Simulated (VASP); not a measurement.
# Ni (I4/mmm) in VASP: further runs

The runs below take Ni through single point, with PBEsol.

Program: VASP 6.6.1. These are calculated values, not measurements. Logs are shortened: lines on timing, memory, paths and dates and some standing lists are left out, and cuts for length are marked.

### Step 1. The cell of the first run

It takes space group I4/mmm (No. 139, tetragonal). The conventional cell has a = 2.767 Å, b = 2.767 Å, c = 2.781 Å, α = 90.00°, β = 90.00°, γ = 90.00°. Ni (site symmetry 4/mmm) has 14 Ni at 2.40 to 2.78 Å within 3.2 Å.

This isn't the form of Ni at room conditions, which is fcc.

### Step 2. Single point, PBEsol, collinear spin, ferromagnetic start (strain +0.0050 x Voigt [0, 0, 1, 0, 0, 0])

INCAR reads:

```
PREC = Accurate ; ENCUT = 520
EDIFF = 1E-6 ; ISMEAR = 0
SIGMA = 0.15 ; LREAL = False
LASPH = True ; NELM = 150
ALGO = Normal ; ISIF = 2
LWAVE = False ; LCHARG = True
ISPIN = 2 ; MAGMOM = 0.5
LORBIT = 11 ; LMAXMIX = 4
GGA = PS ; LELF = True
LVHAR = True ; NBANDS = 15
```

KPOINTS reads:

```
Automatic mesh
0
Gamma
  24 24 24
```

POSCAR reads:

```
Ni
1.0
   -1.3837154700      1.3837154700      1.3906340473
    1.3837154700     -1.3837154700      1.3906340473
    1.3837154700      1.3837154700     -1.3906340473
Ni
1
Direct
    0.0000000000      0.0000000000      0.0000000000
```

Potentials or basis: VASP PAW PBE potentials, release 64 (Ni).

Run with:

```
$ cat potpaw_PBE.64/Ni/POTCAR > POTCAR
$ mpirun -np 1 vasp_std > vasp.out
```

OUTCAR:

```text
PREC = Accurate
   ENCUT = 520
   EDIFF = 1E-6
   ISMEAR = 0
   LREAL = False
   LASPH = True
   NELM = 150
   ISIF = 2
   ISPIN = 2
   LORBIT = 11
   GGA = PS

 ion  position               nearest neighbor table
   1  0.000  0.000  0.000-

  LATTYP: Found a body centered tetragonal cell.
 ALAT       =     2.7674309400
 C/A-ratio  =     1.0050000000

  Lattice vectors:

 A1 = (  -1.3837154700,   1.3837154700,   1.3906340473)
 A2 = (   1.3837154700,  -1.3837154700,   1.3906340473)
 A3 = (   1.3837154700,   1.3837154700,  -1.3906340473)

Analysis of symmetry for initial positions (statically):
=====================================================================
 Subroutine PRICEL returns:
 Original cell was already a primitive cell.

 Routine SETGRP: Setting up the symmetry group for a
 body centered tetragonal supercell.

 Subroutine GETGRP returns: Found 16 space group operations
 (whereof 16 operations were pure point group operations)
 out of a pool of 16 trial point group operations.

The static configuration has the point symmetry D_4h.

Analysis of symmetry for dynamics (positions and initial velocities):
=====================================================================
 Subroutine PRICEL returns:
 Original cell was already a primitive cell.

 Routine SETGRP: Setting up the symmetry group for a
 body centered tetragonal supercell.

 Subroutine GETGRP returns: Found 16 space group operations
 (whereof 16 operations were pure point group operations)
 out of a pool of 16 trial point group operations.

The dynamic configuration has the point symmetry D_4h.

Analysis of structural, dynamic, and magnetic symmetry:
=====================================================================
 Subroutine PRICEL returns:
 Original cell was already a primitive cell.

 Routine SETGRP: Setting up the symmetry group for a
 body centered tetragonal supercell.

 Subroutine GETGRP returns: Found 16 space group operations
 (whereof 16 operations were pure point group operations)
 out of a pool of 16 trial point group operations.

The overall configuration has the point symmetry D_4h.

 Subroutine INISYM returns: Found 16 space group operations
 (whereof 16 operations are pure point group operations),
 and found     1 'primitive' translations

----------------------------------------------------------------------------------------

                                     Primitive cell

  volume of cell :      10.6504

  direct lattice vectors                    reciprocal lattice vectors
    -1.383715470  1.383715470  1.390634047     0.000000000  0.361345964  0.359548223
     1.383715470 -1.383715470  1.390634047     0.361345964  0.000000000  0.359548223
     1.383715470  1.383715470 -1.390634047     0.361345964  0.361345964  0.000000000

  length of vectors
     2.400666586  2.400666586  2.400666586     0.509750753  0.509750753  0.511020363

  position of ions in fractional coordinates (direct lattice)
     0.000000000  0.000000000  0.000000000

  ion indices of the primitive-cell ions
   primitive index   ion index
                 1           1

----------------------------------------------------------------------------------------

 KPOINTS: Automatic mesh

Automatic generation of k-mesh.
 Grid dimensions read from file:
 generate k-points for:   24   24   24

 Generating k-lattice:

  Cartesian coordinates                     Fractional coordinates (reciprocal lattice)
     0.000000000  0.015056082  0.014981176     0.041666667  0.000000000 -0.000000000
     0.015056082  0.000000000  0.014981176     0.000000000  0.041666667 -0.000000000
     0.015056082  0.015056082  0.000000000     0.000000000  0.000000000  0.041666667

  Length of vectors
     0.021239615  0.021239615  0.021292515

  Shift w.r.t. Gamma in fractional coordinates (k-lattice)
     0.000000000  0.000000000  0.000000000

 Subroutine IBZKPT returns following result:
 ===========================================

 Found   1063 irreducible k-points:

 Following reciprocal coordinates:
            Coordinates               Weight
  0.000000  0.000000  0.000000      1.000000
  0.041667 -0.000000  0.000000      8.000000
  0.083333 -0.000000  0.000000      8.000000
  0.125000 -0.000000  0.000000      8.000000
  0.166667 -0.000000  0.000000      8.000000
  0.208333 -0.000000  0.000000      8.000000
[... 16 lines left out ...]
  0.416667  0.041667  0.000000     16.000000
  0.458333  0.041667  0.000000     16.000000
 [... further k-points ...]
   k-points           NKPTS =   1063   k-points in BZ     NKDIM =   1063   number of bands    NBANDS=     15
   number of dos      NEDOS =    301   number of ions     NIONS =      1
   total plane-waves  NPLWV =   5832
   dimension x,y,z NGX =    18 NGY =   18 NGZ =   18
   dimension x,y,z NGXF=    36 NGYF=   36 NGZF=   36
   ions per type =               1
   NGX,Y,Z   is equivalent  to a cutoff of  12.46, 12.46, 12.46 a.u.
   NGXF,Y,Z  is equivalent  to a cutoff of  24.93, 24.93, 24.93 a.u.
 SYSTEM =  unknown system
   PREC   = accura    normal or accurate (medium, high low for compatibility)
   ISTART =      0    job   : 0-new  1-cont  2-samecut
   ICHARG =      2    charge: 1-file 2-atom 10-const
   ISPIN  =      2    spin polarized calculation?
   LNONCOLLINEAR =      F non collinear calculations
   LSORBIT =      F    spin-orbit coupling
   LASPH  =      T    aspherical Exc in radial PAW
   ENCUT  =  520.0 eV  38.22 Ry    6.18 a.u.   4.46  4.46  4.46*2*pi/ulx,y,z
   NELM   =    150;   NELMIN=  2; NELMDL= -5     # of ELM steps
   EDIFF  = 0.1E-05   stopping-criterion for ELM
   LREAL  =      F    real-space projection
   EDIFFG = 0.1E-04   stopping-criterion for IOM
   NSW    =      0    number of steps for IOM
   IBRION =     -1    ionic relax: 0-MD 1-quasi-New 2-CG
   NFREE  =      0    steps in history (QN), initial steepest desc. (CG)
   ISIF   =      2    stress and relaxation
   ISYM   =      2    0-nonsym 1-usesym 2-fastsym
   POTIM  = 0.5000    time-step for ionic-motion
   TEBEG  =    0.0;   TEEND  =   0.0 temperature during run
   PSTRESS=    0.0 pullay stress
   NELECT =      10.0000    total number of electrons
   NUPDOWN=      -1.0000    fix difference up-down
   EMIN   =  10.00;   EMAX   =-10.00  energy-range for DOS
   EFERMI =   0.00;   METHOD = LEGACY
   ISMEAR =     0;   SIGMA  =   0.15  broadening in eV -4-tet -1-fermi 0-gaus
   EFERMI_NEDOS =   21; number of points for ismear=-14 and -15
   IALGO  =     38    algorithm
   IMIX   =      4    mixing-type and parameters
     AMIX     =   0.40;   BMIX     =  1.00
     AMIX_MAG =   1.60;   BMIX_MAG =  1.00
  volume/ion in A,a.u.               =      10.65        71.87
  Fermi-wavevector in a.u.,A,eV,Ry     =   1.603071  3.029364 34.964738  2.569836
  Thomas-Fermi vector in A             =   2.699792
   LORBIT       =     11    0 simple, 1 ext, 2 COOP (PROOUT), +10 PAW based schemes
   GGA     = PS    functional components
   LHFCALC =     F    Hartree Fock is set to
   AEXX    =    0.0000 exact exchange contribution
   IVDW    =     0    specifies the selected vdW correction
   LEPSILON=     F    determine dielectric tensor
   LRPA    =     F    only Hartree local field effects (RPA)
 spin polarized calculation
 Gauss-broadening in eV      SIGMA  =   0.15
  energy-cutoff  :      520.00
  volume of cell :       10.65
 maximum number of plane-waves:       321
 NGX is ok and might be reduce to    18

 number of electron      10.0000001 magnetization       0.5252666

 Free energy of the ion-electron system (eV)
  ---------------------------------------------------
  ext. energy  EPLUGINS =         0.00000000
  ---------------------------------------------------
  free energy    TOTEN  =        -6.04095361 eV

  energy without entropy =       -6.02234375  energy(sigma->0) =       -6.03164868

 E-fermi :   9.3563     XC(G=0): -13.5572

 val. band max:        9.3557438183   @ k =  -0.3333   0.4167   0.0417
 cond. band min:       9.3564936416   @ k =  -0.2500   0.3333   0.0417
 fundamental gap:      0.0007498233
 Fermi energy:         9.3562659707

 spin component 1

 k-point     1 :       0.0000    0.0000    0.0000
  band No.  band energies     occupation
      1       0.2812      1.00000
      2       7.0304      1.00000
      3       7.0304      1.00000
      4       7.0564      1.00000
      5       8.4695      1.00000
      6       8.5043      1.00000
      7      35.9370      0.00000
      8      36.0549      0.00000
      9      36.0549      0.00000
     10      41.0013      0.00000
     11      41.0911      0.00000
     12      42.1114      0.00000
     13      42.2688      0.00000
     14      42.2688      0.00000
     15      42.8224      0.00000
[... 397 lines left out ...]
 k-point    24 :       0.4583    0.0417    0.0000
  band No.  band energies     occupation
      1       4.6608      1.00000
      2       6.1079      1.00000
      3       8.3903      1.00000
      4       8.5039      1.00000
      5       9.0407      0.99854
      6       9.9689      0.00000
      7      16.1140      0.00000
      8      28.2456      0.00000
      9      29.4402      0.00000
     10      33.9401      0.00000
     11      37.5763      0.00000
     12      45.2408      0.00000
     13      49.6137      0.00000
     14      51.3322      0.00000
     15      54.6743      0.00000

 [... further k-points ...]

 spin component 2

 k-point     1 :       0.0000    0.0000    0.0000
  band No.  band energies     occupation
      1       0.2870      1.00000
      2       7.6424      1.00000
      3       7.6424      1.00000
      4       7.6650      1.00000
      5       8.9577      0.99991
      6       8.9859      0.99976
      7      35.8706      0.00000
      8      35.9886      0.00000
      9      35.9886      0.00000
     10      40.9672      0.00000
     11      41.0535      0.00000
     12      42.2786      0.00000
     13      42.4414      0.00000
     14      42.4414      0.00000
     15      42.9757      0.00000
[... 397 lines left out ...]
 k-point    24 :       0.4583    0.0417    0.0000
  band No.  band energies     occupation
      1       4.9978      1.00000
      2       6.6630      1.00000
      3       8.8769      1.00000
      4       8.9412      0.99995
      5       9.4599      0.16426
      6      10.3570      0.00000
      7      16.4360      0.00000
      8      28.2427      0.00000
      9      29.5283      0.00000
     10      34.0595      0.00000
     11      37.6791      0.00000
     12      45.2305      0.00000
     13      49.6819      0.00000
     14      51.3910      0.00000
     15      55.6557      0.00000

 [... further k-points ...]

------------------------ aborting loop because EDIFF is reached ----------------------------------------

  FORCE on cell =-STRESS in cart. coord.  units (eV):
  Direction    XX          YY          ZZ          XY          YZ          ZX
  --------------------------------------------------------------------------------------
  -------------------------------------------------------------------------------------
  Total       -0.2618767     -0.2618767     -0.2361568      0.0000000      0.0000000      0.0000000
  in kB      -39.3949967    -39.3949967    -35.5258615      0.0000000      0.0000000      0.0000000
  external PRESSURE =     -38.1052850 kB  Pullay stress =       0.0000000 kB

 VOLUME and BASIS-vectors are now :
 -----------------------------------------------------------------------------
  energy-cutoff  :      520.00
  volume of cell :       10.65
      direct lattice vectors                 reciprocal lattice vectors
    -1.383715470  1.383715470  1.390634047     0.000000000  0.361345964  0.359548223
     1.383715470 -1.383715470  1.390634047     0.361345964  0.000000000  0.359548223
     1.383715470  1.383715470 -1.390634047     0.361345964  0.361345964  0.000000000

 POSITION                                       TOTAL-FORCE (eV/Angst)
 -----------------------------------------------------------------------------------
      0.00000      0.00000      0.00000        -0.000000      0.000000     -0.000000
 -----------------------------------------------------------------------------------
    total drift:                                0.000000     -0.000000      0.000000

  FREE ENERGIE OF THE ION-ELECTRON SYSTEM (eV)
  ---------------------------------------------------
  free  energy   TOTEN  =        -6.0409536050 eV

  energy  without entropy=       -6.0223437491  energy(sigma->0) =       -6.03164868

 total charge

# of ion       s       p       d       tot
------------------------------------------
    1        0.503   0.513   8.340   9.356

 magnetization (x)

# of ion       s       p       d       tot
------------------------------------------
    1       -0.004  -0.015   0.549   0.530
```

Run time: 2.6 min. Hardware: 1 thread of AMD EPYC 9R45 (Zen 5), shared host; peak memory 0.32 GiB.

What came out:

```
Free energy                                           : -6.0410 eV
Pressure                                              : -3.8 GPa
Net moment                                            : 0.53 μB per cell
Site moments                                          : Ni +0.53 μB
Valence electrons inside the program's atomic spheres : Ni 9.36
```

Stress tensor (GPa, compression positive):
```
-3.94  0.00  0.00
 0.00 -3.94  0.00
 0.00  0.00 -3.55
```

Caveat: the cell differs from its parent crystal (strain +0.0050 x Voigt [0, 0, 1, 0, 0, 0]); the cell stands under tension; the PAW data sets were made with another functional, which shifts forces and pressure a little.

### Step 3. Single point, PBEsol, collinear spin, ferromagnetic start (strain +0.0100 x Voigt [0, 0, 1, 0, 0, 0])

INCAR reads:

```
ALGO = Normal ; EDIFF = 1E-6
ENCUT = 520 ; GGA = PS
ISIF = 2 ; ISMEAR = 0
ISPIN = 2 ; LASPH = True
LCHARG = False ; LMAXMIX = 4
LORBIT = 11 ; LREAL = False
LWAVE = False ; MAGMOM = 0.5
NBANDS = 15 ; NELM = 150
PREC = Accurate ; SIGMA = 0.15
```

KPOINTS reads:

```
k-points
0
Gamma
  24 24 24
```

POSCAR reads:

```
Ni
1.0
   -1.3837154700      1.3837154700      1.3975526247
    1.3837154700     -1.3837154700      1.3975526247
    1.3837154700      1.3837154700     -1.3975526247
Ni
1
Direct
    0.0000000000      0.0000000000      0.0000000000
```

Potentials or basis: VASP PAW PBE potentials, release 64 (Ni).

Run with:

```
$ cat potpaw_PBE.64/Ni/POTCAR > POTCAR
$ mpirun -np 1 vasp_std > vasp.out
```

Wall time 2.5 min (1 thread of AMD EPYC 9R45 (Zen 5), shared host); peak memory 0.32 GiB.

It converged, with:

| Quantity | Value |
| --- | --- |
| Free energy | -6.0397 eV |
| Pressure | -4.8 GPa |
| Net moment | 0.53 μB per cell |
| Site moments | Ni +0.53 μB |
| Valence electrons inside the program's atomic spheres | Ni 9.35 |

Stress tensor (GPa, compression positive):
```
-5.06  0.00  0.00
 0.00 -5.06  0.00
 0.00  0.00 -4.28
```

Levels at points of the mesh, in eV from the Fermi level:
Spin up:
```tsv
k point	band 2	band 3	band 4	band 5	band 6	band 7	band 8	band 9
(0.00, 0.00, 0.00)	-2.32	-2.32	-2.27	-0.90	-0.84	26.45	26.68	26.68
(0.50, 0.00, 0.00)	-3.23	-0.97	-0.71	0.00	0.19	6.56	19.31	20.33
(0.50, 0.50, 0.00)	-3.29	-0.90	-0.70	0.00	0.27	6.68	19.06	20.02
(0.50, 0.50, 0.50)	-4.27	-0.24	-0.23	-0.23	9.57	9.97	9.97	15.71
```
Spin down:
| k point | band 1 | band 2 | band 3 | band 4 | band 5 | band 6 | band 7 | band 8 | band 9 | band 10 |
| --- | --- | --- | --- | --- | --- | --- | --- | --- | --- | --- |
| (0.00, 0.00, 0.00) | -9.04 | -1.71 | -1.71 | -1.66 | -0.41 | -0.35 | 26.38 | 26.62 | 26.62 | 31.48 |
| (0.50, 0.00, 0.00) | -4.36 | -2.67 | -0.43 | -0.21 | 0.18 | 0.70 | 6.90 | 19.27 | 20.43 | 24.22 |
| (0.50, 0.50, 0.00) | -4.36 | -2.73 | -0.37 | -0.19 | 0.26 | 0.71 | 7.00 | 19.03 | 20.11 | 23.98 |
| (0.50, 0.50, 0.50) | -3.95 | -3.93 | 0.45 | 0.47 | 0.47 | 9.61 | 10.01 | 10.01 | 15.84 | 16.06 |

Caveat: the cell differs from its parent crystal (strain +0.0100 x Voigt [0, 0, 1, 0, 0, 0]); the cell stands under tension; the PAW data sets were made with another functional, which shifts forces and pressure a little.
